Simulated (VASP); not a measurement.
Set up this calculation in VASP 6.6.1, as the native input.

```
Task                   : single point
Functional             : PBE
Potentials or basis    : VASP PAW PBE potentials, release 64 (Zn, Sn_d, P)
Cutoff                 : 400 eV
k mesh                 : 4 × 4 × 4
Occupations            : fermi-dirac, width 0.052 eV
Spin                   : no spin polarisation
Dipole correction      : no
Further INCAR settings : ALGO = Normal; EDIFF = 1e-06; NBANDS = 46
```

The structure of ZnSnP2 lies in POSCAR:

```
ZnSnP2
1.0
   -2.8472050000      2.8472050000      5.7076630000
    2.8472050000     -2.8472050000      5.7076630000
    2.8472050000      2.8472050000     -5.7076630000
Zn Sn P
2 2 4
Direct
    0.7443938884      0.2383700861      0.4772183598
    0.0142580146     -0.0070054701     -0.0037666764
    0.2420359885      0.7457306645      0.4763583936
    0.5026885877      0.5137729670      0.0310123437
    0.3973509534      0.3561110356      0.5011783486
    0.6455394615      0.1259702700      0.0081904886
    0.0992116990      0.6374200472      0.9833066112
    0.8829497085      0.9118192490      0.5408867644
```

The input as run:

INCAR

```
PREC = Accurate ; ENCUT = 400
EDIFF = 1E-6 ; ISMEAR = -1
SIGMA = 0.052 ; LREAL = F
LASPH = T ; NELM = 120
ALGO = Normal ; ISIF = 2
LWAVE = F ; LCHARG = T
GGA = PE ; LELF = T
LVHAR = T ; NBANDS = 46
GGA_COMPAT = F
```

KPOINTS

```
Automatic mesh
0
Gamma
  4 4 4
```

Potentials or basis: VASP PAW PBE potentials, release 64 (Zn, Sn_d, P).

Launch:

```bash
$ cat potpaw_PBE.64/Zn/POTCAR potpaw_PBE.64/Sn_d/POTCAR potpaw_PBE.64/P/POTCAR > POTCAR
$ mpirun -np 1 vasp_std > vasp.out
```

Results of the run:

* Pressure: 0.5 GPa
* Largest force: 1.681 eV/Å
* Band gap on the k mesh: 0.55 eV

Caveat: the atoms stand as in a frame of molecular dynamics; spin-orbit coupling is left out, which moves the levels of the heavy elements; forces of over 1 eV/Å act on the atoms, so gaps and moduli don't describe the material at rest.

Wall time 2.4 min on 1 thread of Intel(R) Xeon(R) 6975P-C (Granite Rapids), with other jobs on the host, peak memory 0.4 GiB.
